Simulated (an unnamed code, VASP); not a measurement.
# Two plane-wave programs on HfW

INCAR

```
PREC = Accurate
ENCUT = 600
EDIFF = 1E-7
ISMEAR = 0
SIGMA = 0.1
LREAL = F
LASPH = T
NELM = 80
ALGO = Normal
ISIF = 3
LWAVE = F
LCHARG = F
GGA = PE
IBRION = 2
NSW = 90
EDIFFG = -0.04
```

Contents of KPOINTS:

```
regular mesh
0
Gamma
  6 6 4
```

POSCAR

```
HfW
1.0
    3.0576445398      0.0000000000      0.0000000000
   -1.5288222699      2.6479978473      0.0000000000
    0.0000000000      0.0000000000      4.5848108951
Hf W
1 1
Direct
    0.6666666667      0.3333333333      0.0000000000
    0.0000000000      0.0000000000      0.5000000000
```

Input for the unnamed code:

```yaml
crystal:
  lattice:
    - [3.0576445398, 0.0, 0.0]
    - [-1.5288222699, 2.6479978473, 0.0]
    - [0.0, 0.0, 4.5848108951]
  atoms:
    - { symbol: Hf, position: [0.6666666667, 0.3333333333, 0.0] }
    - { symbol: W, position: [0.0, 0.0, 0.5] }
basis:
  ecutwfc: 420
kpoints:
  mp_grid: { grid: [6, 6, 4] }
hamiltonian:
  xc: pbe
scf:
  occupations: { method: gaussian, width: 0.1 }
  lower_state_search: "off"
output:
  forces: true
  stress: true
  eigenvalues: true
relax:
  adjacent_minimum: "off"
  f_tol: 0.04
  max_steps: 70
  cell: { stress_tol: 0.4 }
```

Alike in both runs: task relaxation of cell and atoms; functional PBE; k mesh 6 × 6 × 4; occupations gaussian, width 0.1 eV; no spin polarisation.

|  | VASP | unnamed code |
| --- | --- | --- |
| version | VASP 6.6.1 | unnamed code |
| potentials or method | VASP PAW PBE potentials, release 64 (Hf_pv, W_sv) | scalar-relativistic, plane waves, PAW |
| plane-wave cutoff (eV) | 600 | 420 |
| valence electrons in the cell | 24 | 40 |

|  | VASP | unnamed code | unnamed code less VASP |
| --- | --- | --- | --- |
| gap on the k mesh at the Fermi level, each at its own relaxed structure (eV) | none | none | - |
| relaxed volume (Å³/atom) | 18.85 | 18.90 | +0.051 |
| relaxed length of the cell vector where the two differ most in proportion (Å) | 2.954 | 2.960 | +0.0054 |

A gap of «none» marks a metal or a gap that the smearing closes. VASP's potentials hold 24 valence electrons a cell and the unnamed code's 40, so a difference there can come from the potentials and not from the codes.

The k mesh is coarse, so the values compare programs but aren't converged. Neither program's run includes spin-orbit coupling.
